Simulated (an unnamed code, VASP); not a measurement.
## Two plane-wave programs on ScSb3S

```
CELL_PARAMETERS angstrom
3.45960 1.99740 2.82475
-3.45960 1.99740 2.82475
0.00000 -3.99480 2.82475
ATOMIC_POSITIONS crystal
Sc 0.03190 0.03190 0.03190
Sb 0.53000 0.88950 0.01750
Sb 0.01750 0.53000 0.88950
Sb 0.88950 0.01750 0.53000
S 0.50000 0.50000 0.50000
```

Change from the starting cell: species swapped into the Ag3SI type (R3, No. 146).

Alike in both runs: task relaxation of cell and atoms; functional PBE; k mesh 4 × 4 × 4; occupations gaussian, width 0.1 eV; no spin polarisation.

|  | VASP | unnamed code |
| --- | --- | --- |
| version | VASP 6.6.1 | unnamed code |
| potentials or method | VASP PAW PBE potentials, release 64 (Sc_sv, Sb, S) | scalar-relativistic, plane waves, PAW |
| plane-wave cutoff (eV) | 600 | 420 |
| valence electrons in the cell | 32 | 62 |

```csv
,VASP,unnamed code,unnamed code less VASP
"gap on the k mesh at the Fermi level, each at its own relaxed structure (eV)",none,none,-
relaxed volume (Å³/atom),30.44,30.37,-0.069
relaxed length of the cell vector where the two differ most in proportion (Å),5.344,5.339,-0.0051
```

A gap of «none» marks a metal or a gap that the smearing closes. VASP's potentials hold 32 valence electrons a cell and the unnamed code's 62, so a difference there can come from the potentials and not from the codes.

Spin-orbit coupling is off throughout. Noted on VASP's run: the volume moved by over 15 %.

Time and hardware:

|  | VASP | unnamed code |
| --- | --- | --- |
| wall time | not given | 95 s |
| run on | 1 core | 1 thread |
| processor | Intel Xeon Platinum 8259CL (Skylake/Cascade Lake) | Intel Xeon Platinum 8375C (Ice Lake) |
| launch command | `mpirun -np 1 vasp_std > vasp.out` | `dft run input.yaml --threads 1 --pin off --max-ram 2560MiB --backend cpu --events-out ev --progress --plain --runs-dir out` |

Each run was timed once on a shared host, so it is rough. The unnamed code's time covers its whole relaxation, of 16 steps. The unnamed code was a development build.
